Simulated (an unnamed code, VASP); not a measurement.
## One calculation of Li2ZrO2, two programs

```
Li Zr O
1.0
    -1.73844    1.73844    4.70442
     1.73844   -1.73844    4.70442
     1.73844    1.73844   -4.70442
Li Zr O
2 1 2
Direct
  0.75000 0.25000 0.50000
  0.25000 0.75000 0.50000
  0.00000 0.00000 0.00000
  0.61769 0.61769 0.00000
  0.38231 0.38231 0.00000
```

Change from the starting cell: species swapped into the YMn2Si2 type (I4/mmm, No. 139).

Alike in both runs: task relaxation of cell and atoms; functional PBE; k mesh 8 × 8 × 8; occupations gaussian, width 0.1 eV; no spin polarisation.

```csv
,VASP,unnamed code
version,VASP 6.6.1,unnamed code
potentials or method,"VASP PAW PBE potentials, release 64 (Li_sv, Zr_sv, O), cutoff 600 eV","scalar-relativistic, plane waves, PAW"
valence electrons in the cell,30,30
```

|  | VASP | unnamed code | unnamed code less VASP |
| --- | --- | --- | --- |
| gap on the k mesh at the Fermi level, each at its own relaxed structure (eV) | none | none | - |
| relaxed volume (Å³/atom) | 9.04 | 9.07 | +0.021 |
| relaxed cell length with the largest relative difference (Å) | 5.507 | 5.516 | +0.0093 |

A gap of «none» marks a metal or a gap that the smearing closes.

Noted on VASP's run: the cutoff is short for stress, so the pressure is rough; the volume moved by over 15 %.

Time and hardware:

|  | VASP | unnamed code |
| --- | --- | --- |
| wall time | not given | 35 s |
| run on | 1 core | 1 thread |
| processor | Intel Xeon 6975P-C (Granite Rapids) | Arm Neoverse V1 |
| launch command | `mpirun -np 1 vasp_std > vasp.out` | `dft run input.yaml --threads 1 --pin off --max-ram 2560MiB --backend cpu --events-out ev --progress --plain --runs-dir out` |

Each time is that of a single run on a shared host, so it is rough. The unnamed code's time covers its whole relaxation, of 9 steps. The unnamed code was a development build. These times show the scale of the cost.
